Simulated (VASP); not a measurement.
Set up this calculation in VASP 6.6.1, as the native input.

```yaml
Task: single point
Functional: PBE
Potentials_or_basis: VASP PAW PBE potentials, release 64 (Ge_d)
Cutoff: 500 eV
k_mesh: 10 × 8 × 10
Occupations: gaussian, width 0.1 eV
Spin: no spin polarisation
Dipole_correction: no
Further_INCAR_settings: ALGO = Normal; EDIFF = 1e-06; NBANDS = 36
```

The structure of Ge lies in POSCAR:

```
Ge
1.0
    4.0619603514      0.0000000000      0.0000000000
    0.0000000000      5.7444794188      0.0000000000
    0.0000000000      0.0000000000      4.0877770704
Ge
4
Direct
    0.0000000000      0.0000000000      0.0000000000
    0.5000000000      0.5000000000      0.5000000000
    0.0000000000      0.2500000000      0.5000000000
    0.5000000000      0.7500000000      0.0000000000
```

One way to write it, as run:

INCAR

```
PREC = Accurate ; ENCUT = 500
EDIFF = 1E-6 ; ISMEAR = 0
SIGMA = 0.1 ; LREAL = F
LASPH = T ; NELM = 120
ALGO = Normal ; ISIF = 2
LWAVE = F ; LCHARG = F
GGA = PE ; NBANDS = 36
GGA_COMPAT = F
```

KPOINTS

```
regular mesh
0
Gamma
  10 8 10
```

Potentials or basis: VASP PAW PBE potentials, release 64 (Ge_d).

The run is started by

```sh
$ cat potpaw_PBE.64/Ge_d/POTCAR > POTCAR
$ mpirun -np 1 vasp_std > vasp.out
```

Results of the run:

The pressure is 0.1 GPa, the largest force is 0.048 eV/Å and the band gap on the k mesh is 0.01 eV.

Wall time 9.6 min on 1 thread of Oxide Virtual Turin-like Processor, with other jobs on the host, peak memory 0.45 GiB.
